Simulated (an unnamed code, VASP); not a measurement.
Two plane-wave programs on TePt

The input INCAR:

```
SYSTEM = TePt
PREC = Accurate
ENCUT = 500
EDIFF = 1E-6
ISMEAR = 0
SIGMA = 0.05
LREAL = .FALSE.
LASPH = .TRUE.
NELM = 200
ALGO = Normal
ISIF = 2
LWAVE = .FALSE.
LCHARG = .FALSE.
ISPIN = 2
MAGMOM = 0.5 0
LORBIT = 11
LMAXMIX = 4
LDAU = .TRUE.
LDAUTYPE = 2
LDAUL = 2 -1
LDAUU = 7 0
LDAUJ = 0 0
LDAUPRINT = 1
GGA = CA
NBANDS = 19
GGA_COMPAT = .FALSE.
```

KPOINTS

```
regular mesh
0
G
  6 6 5
  0 0 0
```

Contents of POSCAR:

```
TePt
1.0
    3.9548758500      0.0000000000      0.0000000000
   -1.9774379300      3.4250229600      0.0000000000
    0.0000000000      0.0000000000      3.8597628900
Pt Te
1 1
Direct
    0.0000000000      0.0000000000      0.0000000000
    0.6666666667      0.3333333333      0.5000000000
```

Contents of input.yaml:

```yaml
crystal:
  lattice:
    - [3.95487585, 0.0, 0.0]
    - [-1.97743793, 3.42502296, 0.0]
    - [0.0, 0.0, 3.85976289]
  atoms:
    - { symbol: Pt, position: [0.0, 0.0, 0.0], spin: 0.5 }
    - { symbol: Te, position: [0.6666666667, 0.3333333333, 0.5] }
hamiltonian:
  xc: lda
  pseudopotentials: { kind: paw }
  hubbard: { sites: [{ species: Pt, l: d, u_eff: 7.0 }] }
magnetization:
  spin_polarized: true
kpoints:
  mp_grid: { grid: [6, 6, 5] }
scf:
  occupations: { method: gaussian, width: 0.05 }
output:
  forces: true
  stress: true
  eigenvalues: true
  write_density: true
  write_potential: true
  elf: true
  volumetric_format: npy
```

Alike in both runs: task single point; functional LDA; k mesh 6 × 6 × 5; occupations gaussian, width 0.05 eV; collinear spin; Hubbard terms Pt d U = 7.0 eV.

```csv
,VASP,unnamed code
version,VASP 6.6.1,unnamed code
potentials or method,"VASP PAW LDA potentials, release 64 (Pt, Te)",unnamed-code PAW
plane-wave cutoff (eV),500,420
valence electrons in the cell,16,34
```

```csv
,VASP,unnamed code,unnamed code less VASP
gap on the k mesh at the Fermi level (eV),none,none,-
pressure (GPa),-19.2,-15.9,+3.28
"traceless stress, the component that is largest in VASP (GPa)",-4.52,-3.91,+0.602
net moment per atom (μB),0.00,0.00,-0.001
```

LDA's correlation is that of Perdew and Zunger in VASP and of Perdew and Wang (1992) in the unnamed code. The programs project onto different local orbitals, so the same U acts differently, and such runs can settle in different states. A gap of «none» marks a metal or a gap that the smearing closes. VASP's potentials hold 16 valence electrons a cell and the unnamed code's 34, so a difference there can come from the potentials and not from the codes.

Spin-orbit coupling is off throughout. Noted on the unnamed code's run: the magnetic or orbital state may not be the lowest.

How long it took:

|  | VASP | unnamed code |
| --- | --- | --- |
| wall time | not given | 13 s |
| run on | 1 core | 2 threads |
| processor | AMD EPYC 9R45 (Zen 5) | Intel Xeon at 2.5 GHz (Skylake/Cascade Lake) |
| launch command | `mpirun -np 1 vasp_std > vasp.out` | `dft run input.yaml --threads 2 --pin off --max-ram 5632MiB --backend cpu --events-out ev --progress --plain --runs-dir out` |

Each run was timed once on a host shared with other jobs, which can slow it. A run may also have computed things that aren't shown. The unnamed code was a development build. These times show the scale of the cost.
